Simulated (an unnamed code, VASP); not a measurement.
One calculation of Ge, two programs

INCAR

```
PREC = Accurate
ENCUT = 520
EDIFF = 1E-6
ISMEAR = -1
SIGMA = 0.05
LREAL = False
LASPH = True
NELM = 100
ALGO = Normal
ISIF = 2
LWAVE = False
LCHARG = False
GGA = PE
NBANDS = 36
```

Contents of KPOINTS:

```
Automatic mesh
0
Gamma
  7 7 7
```

File POSCAR:

```
Ge
1.0
    0.0000000000      2.9237146180      5.1829841015
    2.6651127723      0.0000000000      5.1829841015
    2.6651127723      2.9237146180      0.0000000000
Ge
4
Direct
    0.7264900000      0.2735100000      0.7264900000
    0.2735100000      0.7264900000      0.2735100000
    0.2181330000      0.2181330000      0.7818670000
    0.7818670000      0.7818670000      0.2181330000
```

File input.yaml:

```yaml
crystal:
  lattice:
    - [0.0, 2.923714618, 5.1829841015]
    - [2.6651127723, 0.0, 5.1829841015]
    - [2.6651127723, 2.923714618, 0.0]
  atoms:
    - { symbol: Ge, position: [0.72649, 0.27351, 0.72649] }
    - { symbol: Ge, position: [0.27351, 0.72649, 0.27351] }
    - { symbol: Ge, position: [0.218133, 0.218133, 0.781867] }
    - { symbol: Ge, position: [0.781867, 0.781867, 0.218133] }
hamiltonian:
  xc: pbe
  pseudopotentials: { kind: paw }
kpoints:
  mp_grid: { grid: [7, 7, 7] }
scf:
  occupations: { method: fermi_dirac, width: 0.05 }
output:
  forces: true
  stress: true
  eigenvalues: true
```

Alike in both runs: task single point; functional PBE; k mesh 7 × 7 × 7; occupations fermi-dirac, width 0.05 eV; no spin polarisation.

```csv
,VASP,unnamed code
version,VASP 6.6.1,unnamed code
potentials or method,"VASP PAW PBE potentials, release 64 (Ge_d)",unnamed-code PAW
plane-wave cutoff (eV),520,420
valence electrons in the cell,56,56
```

The unnamed code gave:

| Quantity | Value |
| --- | --- |
| gap on the k mesh at the Fermi level (eV) | none |
| pressure (GPa) | -2.4 |
| traceless stress, the component that is largest in VASP (GPa) | -0.59 |
| rms of the force components (eV/Å) | 0.023 |

Estimate VASP's values.

gap on the k mesh at the Fermi level (eV): none; pressure (GPa): -2.5; traceless stress, the component that is largest in VASP (GPa): -0.59; rms of the force components (eV/Å): 0.024.

Atom by atom the forces differ by 0.001 eV/Å (rms over components). A gap of «none» marks a metal or a gap that the smearing closes.

Cost of the runs:

|  | VASP | unnamed code |
| --- | --- | --- |
| wall time | not given | 10 s |
| run on | 1 core | 2 threads |
| processor | Intel Xeon 6975P-C | Intel Xeon at 2.5 GHz (Skylake/Cascade Lake) |
| launch command | `mpirun -np 1 vasp_std > vasp.out` | `dft run input.yaml --threads 2 --pin off --max-ram 5120MiB --backend cpu --events-out ev --progress --plain --runs-dir out` |

Each time is that of a single run on a shared host, so it is rough. A time includes anything else that the run computed. The unnamed code was a development build.
